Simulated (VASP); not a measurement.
# SrGaSnH (P1) in VASP: a series of runs, part 2 of 2

VASP 6.6.1.

## 3. Single point, LDA

INCAR

```
SYSTEM = SrGaSnH
ALGO     = Normal         ! electronic algorithm
EDIFF    = 1E-6           ! SCF threshold, eV
ENCUT    = 500            ! plane-wave cutoff, eV
GGA_COMPAT= .FALSE.      
ISIF     = 2              ! what is computed and relaxed
ISMEAR   = -1             ! smearing method
LASPH    = .TRUE.         ! aspherical terms in the spheres
LCHARG   = .TRUE.         ! write CHGCAR
LELF     = .TRUE.         ! ELF
LREAL    = .FALSE.        ! projectors in reciprocal space
LVHAR    = .TRUE.       
LWAVE    = .FALSE.        ! write WAVECAR
NBANDS   = 27             ! bands
NELM     = 120            ! most SCF steps
PREC     = Accurate       ! precision mode
SIGMA    = 0.1            ! smearing width, eV
```

KPOINTS

```
Automatic mesh
0
Gamma
  5 5 4
  0 0.5 0.5
```

POSCAR

```
SrGaSnH
1.0
    2.1043114400      3.8023424400      0.0159502300
   -2.2130932400      3.8651478200     -0.0123022300
    0.0333734900      0.0024878700      5.1660788400
H Sn Sr Ga
1 1 1 1
Direct
    0.6863380000      0.6578720000      0.9484130000
    0.3336710000      0.3102350000      0.4503430000
    0.9254090000      0.0674550000      0.0217290000
    0.5902730000      0.7351850000      0.5343830000
```

Potentials or basis: VASP PAW LDA potentials, release 64 (H, Sn_d, Sr_sv, Ga_d).

Started as:

```
$ cat potpaw_LDA.64/H/POTCAR potpaw_LDA.64/Sn_d/POTCAR potpaw_LDA.64/Sr_sv/POTCAR potpaw_LDA.64/Ga_d/POTCAR > POTCAR
$ mpirun -np 1 vasp_std > vasp.out
```

OUTCAR:

```text
SYSTEM = SrGaSnH
   EDIFF = 1E-6
   ENCUT = 500
   ISIF = 2
   ISMEAR = -1
   LASPH = .TRUE.
   LREAL = .FALSE.
   NELM = 120
   PREC = Accurate

 ion  position               nearest neighbor table
   1  0.686  0.658  0.948-   3 2.31   3 2.55   3 2.85
   2  0.334  0.310  0.450-   4 2.25   4 2.68   4 2.80   3 3.11   3 3.35   3 3.65   3 3.71   3 3.87
                             3 4.10
   3  0.925  0.067  0.022-   1 2.31   1 2.55   1 2.85   2 3.11   2 3.35   4 3.51   4 3.59   4 3.60
                             4 3.64   4 3.65   2 3.65   4 3.68   2 3.71   2 3.87   2 4.10
   4  0.590  0.735  0.534-   2 2.25   2 2.68   2 2.80   3 3.51   3 3.59   3 3.60   3 3.64   3 3.65
                             3 3.68

  LATTYP: Found a triclinic cell.
 ALAT       =     4.3179539007
 B/A-ratio  =     1.0314858791
 C/A-ratio  =     1.1964433514
 COS(alpha) =     0.0055540407
 COS(beta)  =     0.0129950414
 COS(gamma) =     0.5094652238

  Lattice vectors:

 A1 = (  -4.3174046800,   0.0628053800,  -0.0282524600)
 A2 = (  -2.2130932400,   3.8651478200,  -0.0123022300)
 A3 = (  -0.0333734900,  -0.0024878700,  -5.1660788400)

Analysis of symmetry for initial positions (statically):
=====================================================================
 Subroutine PRICEL returns:
 Original cell was already a primitive cell.

 Routine SETGRP: Setting up the symmetry group for a
 triclinic supercell.

 Subroutine GETGRP returns: Found  1 space group operations
 (whereof  1 operations were pure point group operations)
 out of a pool of  2 trial point group operations.

The static configuration has the point symmetry C_1 .

Analysis of symmetry for dynamics (positions and initial velocities):
=====================================================================
 Subroutine PRICEL returns:
 Original cell was already a primitive cell.

 Routine SETGRP: Setting up the symmetry group for a
 triclinic supercell.

 Subroutine GETGRP returns: Found  1 space group operations
 (whereof  1 operations were pure point group operations)
 out of a pool of  2 trial point group operations.

The dynamic configuration has the point symmetry C_1 .

 Subroutine INISYM returns: Found  1 space group operations
 (whereof  1 operations are pure point group operations),
 and found     1 'primitive' translations

----------------------------------------------------------------------------------------

                                     Primitive cell

  volume of cell :      85.4868

  direct lattice vectors                    reciprocal lattice vectors
     2.104311440  3.802342440  0.015950230     0.233576379  0.133735364 -0.001573335
    -2.213093240  3.865147820 -0.012302230    -0.229780144  0.127160111  0.001423170
     0.033373490  0.002487870  5.166078840    -0.001268352 -0.000110095  0.193578657

  length of vectors
     4.345824327  4.453908475  5.166187236     0.269157106  0.262622607  0.193582843

  position of ions in fractional coordinates (direct lattice)
     0.686338000  0.657872000  0.948413000
     0.333671000  0.310235000  0.450343000
     0.925409000  0.067455000  0.021729000
     0.590273000  0.735185000  0.534383000

  ion indices of the primitive-cell ions
[... 26 lines left out ...]

 Subroutine IBZKPT returns following result:
 ===========================================

 Found     50 irreducible k-points:

 Following reciprocal coordinates:
            Coordinates               Weight
  0.000000  0.100000  0.125000      2.000000
  0.200000  0.100000  0.125000      2.000000
  0.400000  0.100000  0.125000      2.000000
 -0.400000  0.100000  0.125000      2.000000
 -0.200000  0.100000  0.125000      2.000000
 -0.000000  0.300000  0.125000      2.000000
[... 16 lines left out ...]
  0.400000 -0.100000  0.125000      2.000000
 -0.400000 -0.100000  0.125000      2.000000
 [... further k-points ...]
   k-points           NKPTS =     50   k-points in BZ     NKDIM =     50   number of bands    NBANDS=     27
   number of dos      NEDOS =    301   number of ions     NIONS =      4
   total plane-waves  NPLWV =  40960
   dimension x,y,z NGX =    32 NGY =   32 NGZ =   40
   dimension x,y,z NGXF=    64 NGYF=   64 NGZF=   80
   ions per type =               1   1   1   1
   NGX,Y,Z   is equivalent  to a cutoff of  12.24, 11.94, 12.87 a.u.
   NGXF,Y,Z  is equivalent  to a cutoff of  24.48, 23.89, 25.74 a.u.
 SYSTEM =  SrGaSnH
   PREC   = accura    normal or accurate (medium, high low for compatibility)
   ISTART =      0    job   : 0-new  1-cont  2-samecut
   ICHARG =      2    charge: 1-file 2-atom 10-const
   ISPIN  =      1    spin polarized calculation?
   LNONCOLLINEAR =      F non collinear calculations
   LSORBIT =      F    spin-orbit coupling
   LASPH  =      T    aspherical Exc in radial PAW
   ENCUT  =  500.0 eV  36.75 Ry    6.06 a.u.   7.92  8.12  9.42*2*pi/ulx,y,z
   NELM   =    120;   NELMIN=  2; NELMDL= -5     # of ELM steps
   EDIFF  = 0.1E-05   stopping-criterion for ELM
   LREAL  =      F    real-space projection
   EDIFFG = 0.1E-04   stopping-criterion for IOM
   NSW    =      0    number of steps for IOM
   IBRION =     -1    ionic relax: 0-MD 1-quasi-New 2-CG
   NFREE  =      0    steps in history (QN), initial steepest desc. (CG)
   ISIF   =      2    stress and relaxation
   ISYM   =      2    0-nonsym 1-usesym 2-fastsym
   POTIM  = 0.5000    time-step for ionic-motion
   TEBEG  =    0.0;   TEEND  =   0.0 temperature during run
   PSTRESS=    0.0 pullay stress
   NELECT =      38.0000    total number of electrons
   NUPDOWN=      -1.0000    fix difference up-down
   EMIN   =  10.00;   EMAX   =-10.00  energy-range for DOS
   EFERMI =   0.00;   METHOD = LEGACY
   ISMEAR =    -1;   SIGMA  =   0.10  broadening in eV -4-tet -1-fermi 0-gaus
   EFERMI_NEDOS =   21; number of points for ismear=-14 and -15
   IALGO  =     38    algorithm
   IMIX   =      4    mixing-type and parameters
     AMIX     =   0.40;   BMIX     =  1.00
     AMIX_MAG =   1.60;   BMIX_MAG =  1.00
  volume/ion in A,a.u.               =      21.37       144.22
  Fermi-wavevector in a.u.,A,eV,Ry     =   1.249405  2.361032 21.238853  1.561012
  Thomas-Fermi vector in A             =   2.383447
   LORBIT       =      0    0 simple, 1 ext, 2 COOP (PROOUT), +10 PAW based schemes
   GGA     = CA    functional components
   LHFCALC =     F    Hartree Fock is set to
   AEXX    =    0.0000 exact exchange contribution
   IVDW    =     0    specifies the selected vdW correction
   LEPSILON=     F    determine dielectric tensor
   LRPA    =     F    only Hartree local field effects (RPA)
 non-spin polarized calculation
  energy-cutoff  :      500.00
  volume of cell :       85.49
 maximum number of plane-waves:      2184
   NGX = 15   NGY = 17   NGZ = 19

 number of electron      38.0000005 magnetization

 Free energy of the ion-electron system (eV)
  ---------------------------------------------------
  ext. energy  EPLUGINS =         0.00000000
  ---------------------------------------------------
  free energy    TOTEN  =       -14.40508872 eV

  energy without entropy =      -14.39632418  energy(sigma->0) =      -14.40070645

 E-fermi :   4.8987     XC(G=0):  -9.9517

 val. band max:        4.6932266263   @ k =   0.0000   0.1000   0.3750
 cond. band min:       5.1095944220   @ k =   0.0000   0.5000   0.1250
 fundamental gap:      0.4163677957
 Fermi energy:         4.8987279608

 k-point     1 :       0.0000    0.1000    0.1250
  band No.  band energies     occupation
      1     -30.6198      2.00000
      2     -16.7220      2.00000
      3     -16.5805      2.00000
      4     -16.5108      2.00000
      5     -16.4445      2.00000
      6     -16.4381      2.00000
[... 709 lines left out ...]
     26      10.4143      0.00000
     27      11.0827      0.00000

 [... further k-points ...]

------------------------ aborting loop because EDIFF is reached ----------------------------------------

  FORCE on cell =-STRESS in cart. coord.  units (eV):
  Direction    XX          YY          ZZ          XY          YZ          ZX
  --------------------------------------------------------------------------------------
  -------------------------------------------------------------------------------------
  Total        4.3438145      0.7049144     -0.9167326     -2.7651192     -1.4035490      0.5416468
  in kB       81.4109771     13.2113763    -17.1812350    -51.8233590    -26.3050588     10.1514458
  external PRESSURE =      25.8137061 kB  Pullay stress =       0.0000000 kB

 VOLUME and BASIS-vectors are now :
 -----------------------------------------------------------------------------
  energy-cutoff  :      500.00
  volume of cell :       85.49
      direct lattice vectors                 reciprocal lattice vectors
     2.104311440  3.802342440  0.015950230     0.233576379  0.133735364 -0.001573335
    -2.213093240  3.865147820 -0.012302230    -0.229780144  0.127160111  0.001423170
     0.033373490  0.002487870  5.166078840    -0.001268352 -0.000110095  0.193578657

 POSITION                                       TOTAL-FORCE (eV/Angst)
 -----------------------------------------------------------------------------------
      0.01999      5.15482      4.90243        -0.532663      0.018306     -0.456069
      0.03060      2.46896      2.32801        -4.348506      1.971345     -0.271639
      1.79879      3.77950      0.12618         0.805740     -0.015729     -0.845666
     -0.36708      5.08735      2.76104         4.075429     -1.973922      1.573373
 -----------------------------------------------------------------------------------
    total drift:                               -0.000143      0.000004     -0.000446

  FREE ENERGIE OF THE ION-ELECTRON SYSTEM (eV)
  ---------------------------------------------------
  free  energy   TOTEN  =       -14.4050887192 eV

  energy  without entropy=      -14.3963241794  energy(sigma->0) =      -14.40070645
```

Wall time 85 s (1 thread of Intel Xeon 8481C, shared host); peak memory 0.26 GiB.

What came out:

- Free energy: -14.4051 eV
- Pressure: 2.6 GPa
- Largest force: 4.794 eV/Å
- Band gap on the k mesh: 0.42 eV (least direct gap 1.10 eV)

Forces on the atoms (eV/Å):
```
H   -0.533  0.018 -0.456
Sn  -4.349  1.971 -0.272
Sr   0.806 -0.016 -0.846
Ga   4.075 -1.974  1.573
```

Levels at points of the mesh, in eV from the valence-band top:
```
           k point  band 15  band 16  band 17  band 18  band 19  band 20  band 21  band 22  band 23  band 24
(0.00, 0.10, 0.12)   -10.11    -4.14    -2.57    -1.32    -0.02     1.08     1.90     2.66     3.30     3.84
```

Caveat: the stress differs along the axes, from -2 to 8 GPa; spin-orbit coupling is left out, which moves the levels of the heavy elements; a shifted mesh leaves out Γ, where band edges can lie; forces of over 1 eV/Å act on the atoms, so gaps and moduli don't describe the material at rest.

## 4. Single point, LDA

INCAR

```
  PREC = Accurate
  ENCUT = 500
  EDIFF = 1E-6
  ISMEAR = -4
  SIGMA = 0.1
  LREAL = False
  LASPH = True
  NELM = 120
  ALGO = Normal
  ISIF = 2
  LWAVE = False
  LCHARG = False
  NBANDS = 27
  GGA_COMPAT = False
```

KPOINTS is that of step 3.

POSCAR is that of step 3.

Started as:

```
$ cat potpaw_LDA.64/H/POTCAR potpaw_LDA.64/Sn_d/POTCAR potpaw_LDA.64/Sr_sv/POTCAR potpaw_LDA.64/Ga_d/POTCAR > POTCAR
$ mpirun -np 1 vasp_std > vasp.out
```

Run time: 86 s. Hardware: 1 thread of Intel Xeon 8481C, shared host; peak memory 0.26 GiB.

The run converged. Its results:

```
Free energy            : -14.4027 eV
Pressure               : 2.6 GPa
Largest force          : 4.809 eV/Å
Band gap on the k mesh : 0.41 eV (least direct gap 1.10 eV)
```

Forces in eV/Å, atoms in the order of the input:
```
H   -0.534  0.017 -0.458
Sn  -4.366  1.965 -0.273
Sr   0.803 -0.016 -0.843
Ga   4.096 -1.966  1.574
```

Stress tensor (GPa, compression positive):
```
 8.16 -5.07  1.03
-5.07  1.30 -2.63
 1.03 -2.63 -1.77
```

Levels at points of the mesh, in eV from the valence-band top:
| k point | band 15 | band 16 | band 17 | band 18 | band 19 | band 20 | band 21 | band 22 | band 23 | band 24 |
| --- | --- | --- | --- | --- | --- | --- | --- | --- | --- | --- |
| (0.00, 0.10, 0.12) | -10.11 | -4.14 | -2.57 | -1.32 | -0.02 | 1.08 | 1.89 | 2.66 | 3.30 | 3.84 |

Caveat: the stress differs along the axes, from -2 to 8 GPa; spin-orbit coupling is left out, which moves the levels of the heavy elements; a shifted mesh leaves out Γ, where band edges can lie; forces of over 1 eV/Å act on the atoms, so gaps and moduli don't describe the material at rest. A k mesh can miss the band edges.
